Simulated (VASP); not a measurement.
Here is a VASP 6.6.1 calculation.

Contents of INCAR:

```
PREC = Accurate
ENCUT = 500
EDIFF = 1E-6
ISMEAR = 0
SIGMA = 0.1
LREAL = F
LASPH = T
NELM = 120
ALGO = Normal
ISIF = 2
LWAVE = F
LCHARG = F
GGA = PE
NBANDS = 26
GGA_COMPAT = F
```

File KPOINTS:

```
Automatic mesh
0
Gamma
  12 12 12
```

File POSCAR:

```
Ga2SbP
1.0
    2.0728957804      1.1967869368      6.7960988282
   -2.0728957804      1.1967869368      6.7960988282
    0.0000000000     -2.3935738736      6.7960988282
Ga Sb P
2 1 1
Direct
    0.0071136276      0.0071136276      0.0071136276
    0.4920883242      0.4920883242      0.4920883242
    0.8754672562      0.8754672562      0.8754672562
    0.3753308020      0.3753308020      0.3753308020
```

Potentials or basis: VASP PAW PBE potentials, release 64 (Ga_d, Sb, P).

Run with:

```console
$ cat potpaw_PBE.64/Ga_d/POTCAR potpaw_PBE.64/Sb/POTCAR potpaw_PBE.64/P/POTCAR > POTCAR
$ mpirun -np 1 vasp_std > vasp.out
```

Task: Estimate the band gap on the k mesh.

Result: Zero (bands 18 and 19 overlap by 0.15 eV).

Task: Estimate the largest force.

Result: 0.008 eV/Å.

Task: What does it give for the pressure?

Result: 0.1 GPa.

Forces in eV/Å, atoms in the order of the input:
```
Ga   0.000  0.000  0.005
Ga   0.000  0.000 -0.008
Sb   0.000  0.000  0.001
P    0.000  0.000  0.001
```

Caveat: semilocal functionals underestimate gaps, and a narrow one can read as zero; spin-orbit coupling is left out, which moves the levels of the heavy elements.

The PBE single point behind this (4 atoms in its input) took 30 min on one MPI rank of virtual AMD Turin. The host was shared, so the time is rough.
